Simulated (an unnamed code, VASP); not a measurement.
# RuBr2 in VASP and in the unnamed code

File POSCAR:

```
RuBr2
1.0
    3.7442294415      0.0000000000      0.0000000000
   -1.8721147208      3.2425978139      0.0000000000
    0.0000000000      0.0000000000     30.2001116944
Ru Br
1 2
Direct
    0.0000000000      0.0000000000      0.2980121428
    0.3333333333      0.6666666667      0.3423956460
    0.6666666667      0.3333333333      0.2536286396
```

Contents of INCAR.step1:

```
SYSTEM = RuBr2
PREC = Accurate ; ENCUT = 520
ISMEAR = 0 ; SIGMA = 0.01
LREAL = .False. ; LASPH = .True.
NELM = 100 ; LDIPOL = .True.
IDIPOL = 3 ; DIPOL = 0.5 0.5 0.298
NBANDS = 21 ; GGA = PE
ALGO = Normal ; EDIFF = 1E-4
LWAVE = .True. ; LCHARG = .False.
```

File INCAR.step2:

```
SYSTEM = RuBr2
PREC = Accurate ; ENCUT = 520
EDIFF = 1E-6 ; ISMEAR = 0
SIGMA = 0.01 ; LREAL = .False.
LASPH = .True. ; NELM = 100
ALGO = Normal ; ISIF = 2
LWAVE = .False. ; LCHARG = .False.
LDIPOL = .True. ; IDIPOL = 3
DIPOL = 0.5 0.5 0.298 ; METAGGA = R2SCAN
LMIXTAU = .True. ; NBANDS = 21
ISTART = 1
```

Contents of KPOINTS:

```
regular mesh
0
Gamma
  12 12 1
  0 0 0
```

Input for the unnamed code:

```yaml
crystal:
  lattice:
    - [3.7442294415, 0.0, 0.0]
    - [-1.8721147208, 3.2425978139, 0.0]
    - [0.0, 0.0, 30.2001116944]
  atoms:
    - { symbol: Ru, position: [0.0, 0.0, 0.2980121428] }
    - { symbol: Br, position: [0.3333333333, 0.6666666667, 0.342395646] }
    - { symbol: Br, position: [0.6666666667, 0.3333333333, 0.2536286396] }
  periodic: [true, true, false]
kpoints:
  mp_grid: { grid: [12, 12, 1] }
  band_path:
    path:
      - [0.0, 0.0, 0.0]
      - [0.5, 0.0, 0.0]
      - [0.3333333333, 0.3333333333, 0.0]
      - [-0.005208, 0.244792, 0.0]
      - [0.0, 0.226563, 0.0]
      - [0.0, 0.25, 0.0]
    npoints: 1
hamiltonian:
  xc: r2scan
scf:
  occupations: { method: fixed }
  n_extra_bands: 4
output:
  forces: true
  stress: true
  eigenvalues: true
```

Alike in both runs: task single point; functional r2SCAN; k mesh 12 × 12 × 1; no spin polarisation.

|  | VASP | unnamed code |
| --- | --- | --- |
| version | VASP 6.6.1 | unnamed code |
| potentials or method | VASP PAW PBE potentials, release 64 (Ru_pv, Br) | plane waves, PAW |
| plane-wave cutoff (eV) | 520 | 500 |
| occupations | gaussian, width 0.01 eV | fixed |
| valence electrons in the cell | 28 | 30 |

|  | VASP | unnamed code | unnamed code less VASP |
| --- | --- | --- | --- |
| gap on the k mesh at the Fermi level (eV) | 1.55 | 1.55 | +0.007 |
| rms of the force components (eV/Å) | 0.009 | 0.001 | -0.0078 |

VASP's potentials were made for PBE, not for r2SCAN. Atom by atom the forces differ by 0.010 eV/Å (rms over components). VASP's potentials hold 28 valence electrons a cell and the unnamed code's 30, so a difference there can come from the potentials and not from the codes.

How long it took:

|  | VASP | unnamed code |
| --- | --- | --- |
| wall time | not given | 15 s |
| run on | 1 core | 2 threads |
| processor | virtual AMD Turin | Arm Neoverse V2 |
| launch command | `mpirun -np 1 vasp_std > vasp.out` | `dft run input.yaml --threads 2 --pin off --max-ram 2764MiB --backend cpu --events-out ev --progress --plain --runs-dir out` |

Each time is that of a single run on a shared host, so it is rough. A time includes anything else that the run computed. The unnamed code was a development build. These times show the scale of the cost.
